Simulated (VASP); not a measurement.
# Cd3F (R-3c) in VASP: single point with PBE

Aim: the single point of Cd3F with PBE.

Program: VASP 6.6.1. These are calculated values, not measurements. Logs are shortened: lines on timing, memory, paths and dates and some standing lists are left out, and cuts for length are marked.

## (1) The cell of the first run

Symmetry: R-3c, No. 167, trigonal system. The conventional cell has a = 6.452 Å, b = 6.452 Å, c = 13.903 Å, α = 90.00°, β = 90.00°, γ = 120.00°. Within 3.5 Å of Cd (site symmetry 2) lie 2 F at 2.62 Å and 8 Cd at 2.99 to 3.30 Å. F (site symmetry -3) has 6 Cd at 2.62 Å within 3.5 Å.

## (2) Single point, PBE

The input, INCAR:

```
SYSTEM = Cd3F
  PREC = Accurate
  ENCUT = 520
  EDIFF = 1E-6
  ISMEAR = 0
  SIGMA = 0.1
  LREAL = .FALSE.
  LASPH = .TRUE.
  NELM = 80
  ALGO = Normal
  ISIF = 2
  LWAVE = .FALSE.
  LCHARG = .TRUE.
  GGA = PE
  LELF = .TRUE.
  LVHAR = .TRUE.
  NBANDS = 53
```

The input, KPOINTS:

```
regular mesh
0
G
  6 6 6
  0 0 0
```

The input, POSCAR:

```
Cd3F
1.0
    3.2260640152      1.8625689276      4.6344157364
   -3.2260640152      1.8625689276      4.6344157364
    0.0000000000     -3.7251378551      4.6344157364
Cd F
6 2
Direct
    0.0271718006      0.4728281994      0.7500000000
    0.7500000000      0.0271718006      0.4728281994
    0.4728281994      0.7500000000      0.0271718006
    0.9728281994      0.5271718006      0.2500000000
    0.2500000000      0.9728281994      0.5271718006
    0.5271718006      0.2500000000      0.9728281994
    0.5000000000      0.5000000000      0.5000000000
    0.0000000000      0.0000000000      0.0000000000
```

Potentials or basis: VASP PAW PBE potentials, release 64 (Cd, F).

The run is started by

```
> cat potpaw_PBE.64/Cd/POTCAR potpaw_PBE.64/F/POTCAR > POTCAR
> mpirun -np 1 vasp_std > vasp.out
```

OUTCAR:

```text
SYSTEM = Cd3F
   PREC = Accurate
   ENCUT = 520
   EDIFF = 1E-6
   ISMEAR = 0
   LREAL = .FALSE.
   LASPH = .TRUE.
   NELM = 80
   ISIF = 2
   GGA = PE

 ion  position               nearest neighbor table
   1  0.027  0.473  0.750-   7 2.62   8 2.62   4 2.99   4 2.99   2 3.10   3 3.10   5 3.30   6 3.30
                             6 3.30   5 3.30
   2  0.750  0.027  0.473-   8 2.62   7 2.62   5 2.99   5 2.99   3 3.10   1 3.10   6 3.30   6 3.30
                             4 3.30   4 3.30
   3  0.473  0.750  0.027-   7 2.62   8 2.62   6 2.99   6 2.99   2 3.10   1 3.10   5 3.30   5 3.30
                             4 3.30   4 3.30
   4  0.973  0.527  0.250-   7 2.62   8 2.62   1 2.99   1 2.99   6 3.10   5 3.10   2 3.30   3 3.30
                             2 3.30   3 3.30
   5  0.250  0.973  0.527-   8 2.62   7 2.62   2 2.99   2 2.99   6 3.10   4 3.10   3 3.30   3 3.30
                             1 3.30   1 3.30
   6  0.527  0.250  0.973-   7 2.62   8 2.62   3 2.99   3 2.99   5 3.10   4 3.10   2 3.30   2 3.30
                             1 3.30   1 3.30
   7  0.500  0.500  0.500-   3 2.62   6 2.62   4 2.62   1 2.62   5 2.62   2 2.62
   8  0.000  0.000  0.000-   2 2.62   5 2.62   4 2.62   1 2.62   3 2.62   6 2.62

  LATTYP: Found a trigonal (rhomboedric) cell.
 ALAT       =     5.9459617606
 COS(alpha) =     0.4112488970

  Lattice vectors:

 A1 = (   3.2260640152,   1.8625689276,   4.6344157364)
 A2 = (  -3.2260640152,   1.8625689276,   4.6344157364)
 A3 = (   0.0000000000,  -3.7251378551,   4.6344157364)

Analysis of symmetry for initial positions (statically):
=====================================================================
 Subroutine PRICEL returns:
 Original cell was already a primitive cell.

 Routine SETGRP: Setting up the symmetry group for a
 trigonal (rhombohedral) supercell.

 Subroutine GETGRP returns: Found 12 space group operations
 (whereof  6 operations were pure point group operations)
 out of a pool of 12 trial point group operations.

The static configuration has the point symmetry S_6 .
 The point group associated with its full space group is D_3d.

Analysis of symmetry for dynamics (positions and initial velocities):
=====================================================================
 Subroutine PRICEL returns:
 Original cell was already a primitive cell.

 Routine SETGRP: Setting up the symmetry group for a
 trigonal (rhombohedral) supercell.

 Subroutine GETGRP returns: Found 12 space group operations
 (whereof  6 operations were pure point group operations)
 out of a pool of 12 trial point group operations.

The dynamic configuration has the point symmetry S_6 .
 The point group associated with its full space group is D_3d.

 Subroutine INISYM returns: Found 12 space group operations
 (whereof  6 operations are pure point group operations),
 and found     1 'primitive' translations

----------------------------------------------------------------------------------------

                                     Primitive cell

  volume of cell :     167.0827

  direct lattice vectors                    reciprocal lattice vectors
     3.226064015  1.862568928  4.634415736     0.154987625  0.089482147  0.071925643
    -3.226064015  1.862568928  4.634415736    -0.154987625  0.089482147  0.071925643
     0.000000000 -3.725137855  4.634415736     0.000000000 -0.178964294  0.071925643

  length of vectors
     5.945961761  5.945961761  5.945961760     0.192876947  0.192876947  0.192876947

  position of ions in fractional coordinates (direct lattice)
     0.027171801  0.472828199  0.750000000
     0.750000000  0.027171801  0.472828199
     0.472828199  0.750000000  0.027171801
     0.972828199  0.527171801  0.250000000
     0.250000000  0.972828199  0.527171801
     0.527171801  0.250000000  0.972828199
     0.500000000  0.500000000  0.500000000
     0.000000000  0.000000000  0.000000000

  ion indices of the primitive-cell ions
   primitive index   ion index
                 1           1
                 2           2
                 3           3
                 4           4
                 5           5
                 6           6
                 7           7
                 8           8

----------------------------------------------------------------------------------------

 KPOINTS: regular mesh

Automatic generation of k-mesh.
 Grid dimensions read from file:
 generate k-points for:    6    6    6

 Generating k-lattice:

  Cartesian coordinates                     Fractional coordinates (reciprocal lattice)
     0.025831271  0.014913691  0.011987607     0.166666667 -0.000000000 -0.000000000
    -0.025831271  0.014913691  0.011987607    -0.000000000  0.166666667 -0.000000000
     0.000000000 -0.029827382  0.011987607     0.000000000  0.000000000  0.166666667

  Length of vectors
     0.032146158  0.032146158  0.032146158

  Shift w.r.t. Gamma in fractional coordinates (k-lattice)
     0.000000000  0.000000000  0.000000000

 Subroutine IBZKPT returns following result:
 ===========================================

 Found     32 irreducible k-points:

 Following reciprocal coordinates:
            Coordinates               Weight
  0.000000  0.000000  0.000000      1.000000
  0.166667 -0.000000 -0.000000      6.000000
  0.333333 -0.000000 -0.000000      6.000000
  0.500000 -0.000000 -0.000000      3.000000
  0.166667  0.166667 -0.000000      6.000000
  0.333333  0.166667 -0.000000     12.000000
[... 16 lines left out ...]
  0.500000  0.500000  0.166667      6.000000
 -0.333333  0.500000  0.166667     12.000000
 [... further k-points ...]
   k-points           NKPTS =     32   k-points in BZ     NKDIM =     32   number of bands    NBANDS=     53
   number of dos      NEDOS =    301   number of ions     NIONS =      8
   total plane-waves  NPLWV = 110592
   dimension x,y,z NGX =    48 NGY =   48 NGZ =   48
   dimension x,y,z NGXF=    96 NGYF=   96 NGZF=   96
   ions per type =               6   2
   NGX,Y,Z   is equivalent  to a cutoff of  13.42, 13.42, 13.42 a.u.
   NGXF,Y,Z  is equivalent  to a cutoff of  26.84, 26.84, 26.84 a.u.
 SYSTEM =  Cd3F
   PREC   = accura    normal or accurate (medium, high low for compatibility)
   ISTART =      0    job   : 0-new  1-cont  2-samecut
   ICHARG =      2    charge: 1-file 2-atom 10-const
   ISPIN  =      1    spin polarized calculation?
   LNONCOLLINEAR =      F non collinear calculations
   LSORBIT =      F    spin-orbit coupling
   LASPH  =      T    aspherical Exc in radial PAW
   ENCUT  =  520.0 eV  38.22 Ry    6.18 a.u.  11.06 11.06 11.06*2*pi/ulx,y,z
   NELM   =     80;   NELMIN=  2; NELMDL= -5     # of ELM steps
   EDIFF  = 0.1E-05   stopping-criterion for ELM
   LREAL  =      F    real-space projection
   EDIFFG = 0.1E-04   stopping-criterion for IOM
   NSW    =      0    number of steps for IOM
   IBRION =     -1    ionic relax: 0-MD 1-quasi-New 2-CG
   NFREE  =      0    steps in history (QN), initial steepest desc. (CG)
   ISIF   =      2    stress and relaxation
   ISYM   =      2    0-nonsym 1-usesym 2-fastsym
   POTIM  = 0.5000    time-step for ionic-motion
   TEBEG  =    0.0;   TEEND  =   0.0 temperature during run
   PSTRESS=    0.0 pullay stress
   NELECT =      86.0000    total number of electrons
   NUPDOWN=      -1.0000    fix difference up-down
   EMIN   =  10.00;   EMAX   =-10.00  energy-range for DOS
   EFERMI =   0.00;   METHOD = LEGACY
   ISMEAR =     0;   SIGMA  =   0.10  broadening in eV -4-tet -1-fermi 0-gaus
   EFERMI_NEDOS =   21; number of points for ismear=-14 and -15
   IALGO  =     38    algorithm
   IMIX   =      4    mixing-type and parameters
     AMIX     =   0.40;   BMIX     =  1.00
     AMIX_MAG =   1.60;   BMIX_MAG =  1.00
  volume/ion in A,a.u.               =      20.89       140.94
  Fermi-wavevector in a.u.,A,eV,Ry     =   1.311990  2.479301 23.419943  1.721317
  Thomas-Fermi vector in A             =   2.442413
   LORBIT       =      0    0 simple, 1 ext, 2 COOP (PROOUT), +10 PAW based schemes
   GGA     = PE    functional components
   LHFCALC =     F    Hartree Fock is set to
   AEXX    =    0.0000 exact exchange contribution
   IVDW    =     0    specifies the selected vdW correction
   LEPSILON=     F    determine dielectric tensor
   LRPA    =     F    only Hartree local field effects (RPA)
 non-spin polarized calculation
 Gauss-broadening in eV      SIGMA  =   0.10
  energy-cutoff  :      520.00
  volume of cell :      167.08
 maximum number of plane-waves:      4514
 NGX is ok and might be reduce to    48
   NGX = 23   NGY = 23   NGZ = 23

 number of electron      86.0000022 magnetization

 Free energy of the ion-electron system (eV)
  ---------------------------------------------------
  ext. energy  EPLUGINS =         0.00000000
  ---------------------------------------------------
  free energy    TOTEN  =       -13.18686738 eV

  energy without entropy =      -13.17551110  energy(sigma->0) =      -13.18118924

 E-fermi :   1.8010     XC(G=0): -10.2329

 val. band max:        1.7990961099   @ k =   0.5000   0.5000   0.3333
 cond. band min:       1.8715082352   @ k =  -0.1667   0.1667   0.0000
 fundamental gap:      0.0724121254
 Fermi energy:         1.8010156111

 k-point     1 :       0.0000    0.0000    0.0000
  band No.  band energies     occupation
      1     -21.2551      2.00000
      2     -21.2356      2.00000
      3      -7.3618      2.00000
      4      -7.3618      2.00000
      5      -7.3089      2.00000
      6      -7.2595      2.00000
[... 45 lines left out ...]
     52       6.8514      0.00000
     53       7.1180      0.00000

 k-point     2 :       0.1667   -0.0000   -0.0000
  band No.  band energies     occupation
      1     -21.2535      2.00000
      2     -21.2367      2.00000
      3      -7.3668      2.00000
      4      -7.3392      2.00000
      5      -7.2841      2.00000
      6      -7.2746      2.00000
[... 45 lines left out ...]
     52       7.4257      0.00000
     53       7.6794      0.00000
[... 1174 lines left out ...]
     52       8.0424      0.00000
     53       8.0476      0.00000

 k-point    24 :      -0.3333    0.5000    0.1667
  band No.  band energies     occupation
      1     -21.2458      2.00000
      2     -21.2427      2.00000
      3      -7.3406      2.00000
      4      -7.2850      2.00000
      5      -7.2384      2.00000
      6      -7.2190      2.00000
[... 45 lines left out ...]
     52       7.8295      0.00000
     53       7.9517      0.00000

 [... further k-points ...]
[... 5 lines left out ...]
  --------------------------------------------------------------------------------------
  -------------------------------------------------------------------------------------
  Total        0.1982781      0.1982781      0.1642181     -0.0000000      0.0000000      0.0000000
  in kB        1.9013140      1.9013140      1.5747082     -0.0000000      0.0000000      0.0000000
  external PRESSURE =       1.7924454 kB  Pullay stress =       0.0000000 kB

 VOLUME and BASIS-vectors are now :
 -----------------------------------------------------------------------------
  energy-cutoff  :      520.00
  volume of cell :      167.08
      direct lattice vectors                 reciprocal lattice vectors
     3.226064015  1.862568928  4.634415736     0.154987625  0.089482147  0.071925643
    -3.226064015  1.862568928  4.634415736    -0.154987625  0.089482147  0.071925643
     0.000000000 -3.725137855  4.634415736     0.000000000 -0.178964294  0.071925643

 POSITION                                       TOTAL-FORCE (eV/Angst)
 -----------------------------------------------------------------------------------
     -1.43772     -1.86257      5.79302        -0.002235      0.000000      0.000000
      2.33189     -0.31381      5.79302         0.001117     -0.001935      0.000000
     -0.89417      2.17638      5.79302         0.001117      0.001935      0.000000
      1.43772      1.86257      8.11023         0.002235      0.000000     -0.000000
     -2.33189      0.31381      8.11023        -0.001117      0.001935      0.000000
      0.89417     -2.17638      8.11023        -0.001117     -0.001935      0.000000
      0.00000      0.00000      6.95162         0.000000      0.000000      0.000000
      0.00000      0.00000      0.00000         0.000000     -0.000000      0.000000
 -----------------------------------------------------------------------------------
    total drift:                                0.000000     -0.000000      0.000000

  FREE ENERGIE OF THE ION-ELECTRON SYSTEM (eV)
  ---------------------------------------------------
  free  energy   TOTEN  =       -13.1868673838 eV

  energy  without entropy=      -13.1755110954  energy(sigma->0) =      -13.18118924
```

It took 4.9 min on 1 thread of Oxide Virtual Turin-like, shared host; peak memory 0.4 GiB.

What came out:

```
Free energy            : -13.1869 eV
Pressure               : 0.2 GPa
Band gap on the k mesh : zero (band 43 reaches 2.29 eV, above the bottom of band 44 at 1.05 eV)
```

Forces in eV/Å, atoms in the order of the input:
```
Cd  -0.002  0.000  0.000
Cd   0.001 -0.002  0.000
Cd   0.001  0.002  0.000
Cd   0.002  0.000  0.000
Cd  -0.001  0.002  0.000
Cd  -0.001 -0.002  0.000
F    0.000  0.000  0.000
F    0.000  0.000  0.000
```
